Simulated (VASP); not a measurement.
Set up this calculation in VASP 6.6.1, as the native input.

- Task: single point
- Functional: PBE
- Potentials or basis: VASP PAW PBE potentials, release 64 (Be, Se, O)
- Cutoff: 600 eV
- k mesh: 6 × 6 × 6
- Occupations: gaussian, width 0.1 eV
- Spin: no spin polarisation
- Dipole correction: no
- Further INCAR settings: ALGO = Normal; EDIFF = 1e-06; NBANDS = 26

The structure of Be2SeO4 lies in POSCAR:

```
Be2SeO4
1.0
   -2.1683829979      2.1683829979      3.8468398654
    2.1683829979     -2.1683829979      3.8468398654
    2.1683829979      2.1683829979     -3.8468398654
Be Se O
2 1 4
Direct
    0.7500000000      0.2500000000      0.5000000000
    0.5000000000      0.5000000000      0.0000000000
    0.0000000000      0.0000000000      0.0000000000
    0.4384765658      0.3647269254      0.5574941915
    0.6352730746      0.1927672661      0.0737496404
    0.8072327339      0.8809823743      0.4425058085
    0.1190176257      0.5615234342      0.9262503596
```

The cell was generated, and may not be a known phase.

These files were run (other wordings do the same):

INCAR

```
SYSTEM = Be2SeO4
ALGO = Normal
EDIFF = 1E-6
ENCUT = 600
GGA = PE
GGA_COMPAT = .FALSE.
ISIF = 2
ISMEAR = 0
LASPH = .TRUE.
LCHARG = .FALSE.
LREAL = .FALSE.
LWAVE = .FALSE.
NBANDS = 26
NELM = 120
PREC = Accurate
SIGMA = 0.1
```

KPOINTS

```
k-points
0
G
  6 6 6
  0 0 0
```

Potentials or basis: VASP PAW PBE potentials, release 64 (Be, Se, O).

Run with:

```bash
$ cat potpaw_PBE.64/Be/POTCAR potpaw_PBE.64/Se/POTCAR potpaw_PBE.64/O/POTCAR > POTCAR
$ mpirun -np 1 vasp_std > vasp.out
```

It gave:

* Pressure: 0.0 GPa
* Largest force: 0.014 eV/Å
* Band gap on the k mesh: 0.64 eV (least direct gap 1.60 eV)

It took 120 s on 1 thread of Intel Xeon 8481C (shared host), peak memory 0.28 GiB.
